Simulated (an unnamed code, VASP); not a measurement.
# Two plane-wave programs on Pt

Contents of INCAR:

```
  PREC = Accurate
  ENCUT = 520
  EDIFF = 1E-7
  ISMEAR = 1
  SIGMA = 0.1
  LREAL = False
  LASPH = True
  NELM = 60
  ALGO = Normal
  ISIF = 2
  LWAVE = False
  LCHARG = True
  LELF = True
  LVHAR = True
  NBANDS = 11
```

File KPOINTS:

```
Automatic mesh
0
Gamma
  14 14 14
```

Contents of POSCAR:

```
Pt
1.0
    0.0000000000      1.9474302061      1.9474302061
    1.9474302061      0.0000000000      1.9474302061
    1.9474302061      1.9474302061      0.0000000000
Pt
1
Direct
    0.0000000000      0.0000000000      0.0000000000
```

Input for the unnamed code:

```yaml
crystal:
  lattice:
    - [0.0, 1.9474302061, 1.9474302061]
    - [1.9474302061, 0.0, 1.9474302061]
    - [1.9474302061, 1.9474302061, 0.0]
  atoms:
    - { symbol: Pt, position: [0.0, 0.0, 0.0] }
hamiltonian:
  xc: lda
  pseudopotentials:
    kind: paw
    paw:
      Pt: "pseudopotentials/Pt.paw"
basis:
  ecutwfc: 420
  fft_grid_basis: typed
kpoints:
  mp_grid: { grid: [14, 14, 14], shift: [0, 0, 0] }
magnetization:
  spin_polarized: false
scf:
  occupations: { method: methfessel_paxton, width: 0.1 }
  lower_state_search: "off"
output:
  stress: true
```

Alike in both runs: task single point; functional LDA; k mesh 14 × 14 × 14; occupations methfessel-paxton of order 1, width 0.1 eV; no spin polarisation.

|  | VASP | unnamed code |
| --- | --- | --- |
| version | VASP 6.6.1 | unnamed code |
| potentials or method | VASP PAW LDA potentials, release 64 (Pt), cutoff 520 eV | plane waves (420 eV) with PAW, scalar-relativistic |
| valence electrons in the cell | 10 | 18 |

```tsv
	VASP	unnamed code	unnamed code less VASP
pressure (GPa)	0.3	-0.5	-0.75
```

LDA's correlation is that of Perdew and Zunger in VASP and of Perdew and Wang (1992) in the unnamed code. VASP's potentials hold 10 valence electrons a cell and the unnamed code's 18, so a difference there can come from the potentials and not from the codes.

Spin-orbit coupling is off throughout.

Cost of the runs:

|  | unnamed code | VASP |
| --- | --- | --- |
| wall time | 0.62 s | not given |
| run on | 2 threads | 1 core |
| processor | Arm Neoverse V2 | Intel Xeon 6975P-C (Granite Rapids) |
| launch command | `dft run input.yaml --threads 2 --pin off --max-ram 5120MiB --backend cpu --events-out ev --progress --plain --runs-dir out` | `mpirun -np 1 vasp_std > vasp.out` |

Each run was timed once on a shared host, so it is rough. A time includes anything else that the run computed. The unnamed code was a development build. These times show the scale of the cost.
